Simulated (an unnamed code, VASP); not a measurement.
## La5Mg: VASP beside the unnamed code

```xyz
6
Lattice="6.5980 0.0000 0.0000 -3.2990 5.7141 0.0000 0.0000 0.0000 5.9772" Properties=species:S:1:pos:R:3 pbc="T T T"
La    0.0000    3.8094    2.9886
La   -2.2713    3.9340    0.0000
La    4.5426    0.0000    0.0000
La    1.0277    1.7800    0.0000
La    3.2990    1.9047    2.9886
Mg    0.0000    0.0000    2.9886
```

Alike in both runs: task single point; functional LDA; k mesh 4 × 4 × 4; occupations methfessel-paxton of order 1, width 0.05 eV; no spin polarisation.

|  | VASP | unnamed code |
| --- | --- | --- |
| version | VASP 6.6.1 | unnamed code |
| potentials or method | VASP PAW LDA potentials, release 64 (La, Mg), cutoff 520 eV | plane waves, PAW |
| valence electrons in the cell | 57 | 65 |

The unnamed code gave:

| Item | Value |
| --- | --- |
| pressure (GPa) | -4.7 |
| traceless stress, the component that is largest in VASP (GPa) | 0.24 |

Estimate VASP's values.

pressure (GPa): -4.8; traceless stress, the component that is largest in VASP (GPa): 0.24.

LDA's correlation is that of Perdew and Zunger in VASP and of Perdew and Wang (1992) in the unnamed code. VASP's potentials hold 57 valence electrons a cell and the unnamed code's 65, so a difference there can come from the potentials and not from the codes.

Neither program's run includes spin-orbit coupling.
